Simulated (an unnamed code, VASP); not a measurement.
Cu in VASP and in the unnamed code

```
CELL_PARAMETERS angstrom
-0.12471 1.78164 1.78164
1.78164 -0.12471 1.78164
1.65693 1.65693 0.00000
ATOMIC_POSITIONS crystal
Cu 0.00000 0.00000 0.00000
```

Change from the starting cell: engineering shear strain xy -0.1400, strain +e along x and -e along y +0.0000.

Alike in both runs: task single point; functional PBEsol; k mesh 22 × 22 × 22; occupations gaussian, width 0.15 eV; no spin polarisation.

```csv
,VASP,unnamed code
version,VASP 6.6.1,unnamed code
potentials or method,"VASP PAW PBE potentials, release 64 (Cu)","scalar-relativistic, plane waves, PAW"
plane-wave cutoff (eV),520,520
valence electrons in the cell,11,19
```

The unnamed code gave:

| Item | Value |
| --- | --- |
| gap on the k mesh at the Fermi level (eV) | none |
| pressure (GPa) | 3.7 |
| traceless stress, the component that is largest in VASP (GPa) | 14.25 |

Question: What did VASP give for the same quantities?

Answer: gap on the k mesh at the Fermi level (eV): none; pressure (GPa): 5.0; traceless stress, the component that is largest in VASP (GPa): 14.24.

VASP's potentials were made for PBE, not for PBEsol, and the unnamed code warns of the same on its side. A gap of «none» marks a metal or a gap that the smearing closes. VASP's potentials hold 11 valence electrons a cell and the unnamed code's 19, so a difference there can come from the potentials and not from the codes.

Time and hardware:

- unnamed code: 31 s of wall time on 1 thread of an Arm Neoverse N1, started by `dft run input.yaml --threads 1 --pin off --max-ram 2048MiB --backend cpu --events-out ev --progress --plain --runs-dir out`.

Each time is that of a single run on a host shared with other jobs, which can slow it. A time includes anything else that the run computed. The unnamed code was a development build.
